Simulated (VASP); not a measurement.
Set up this calculation in VASP 6.6.1, as the native input.

```
Task                   : single point
Functional             : PBE
Potentials or basis    : VASP PAW PBE potentials, release 64 (Te, P)
Cutoff                 : 520 eV
k mesh                 : 4 × 4 × 4
Occupations            : gaussian, width 0.1 eV
Spin                   : no spin polarisation
Dipole correction      : no
Further INCAR settings : ALGO = Normal; EDIFF = 1e-07; NBANDS = 18
```

The structure of TeP3 lies in POSCAR:

```
TeP3
1.0
    2.9278904482     -3.4059668511      0.0000000000
    2.9278904482      3.4059668511      0.0000000000
    0.0000000000      0.0000000000      5.0347249359
Te P
1 3
Direct
    0.5000000000      0.5000000000      0.3541734415
    0.2383979806      0.7616020194      0.7092744191
    0.7616020194      0.2383979806      0.7092744191
    0.0000000000      0.0000000000      0.4158494763
```

The cell was generated, and may not be a known phase.

These files were run (other wordings do the same):

INCAR

```
PREC = Accurate
ENCUT = 520
EDIFF = 1E-7
ISMEAR = 0
SIGMA = 0.1
LREAL = F
LASPH = T
NELM = 100
ALGO = Normal
ISIF = 2
LWAVE = F
LCHARG = F
GGA = PE
NBANDS = 18
```

KPOINTS

```
regular mesh
0
Gamma
  4 4 4
```

Potentials or basis: VASP PAW PBE potentials, release 64 (Te, P).

Run with:

```bash
$ cat potpaw_PBE.64/Te/POTCAR potpaw_PBE.64/P/POTCAR > POTCAR
$ mpirun -np 1 vasp_std > vasp.out
```

Results of the run:

| Property | Result |
| --- | --- |
| Pressure | 0.0 GPa |
| Largest force | 0.052 eV/Å |
| Band gap on the k mesh | zero (an odd number of electrons rules out a gap without spin polarisation) |

Caveat: spin-orbit coupling is left out, which moves the levels of the heavy elements; this functional lacks dispersion, which binds layers or chains, so the pressure and a relaxed spacing across them are unreliable; an odd number of electrons without spin polarisation forces a metal; a magnetic or distorted state may lie lower.

Wall time 36 s on 1 thread of Intel Xeon 8481C (shared host), peak memory 0.23 GiB.
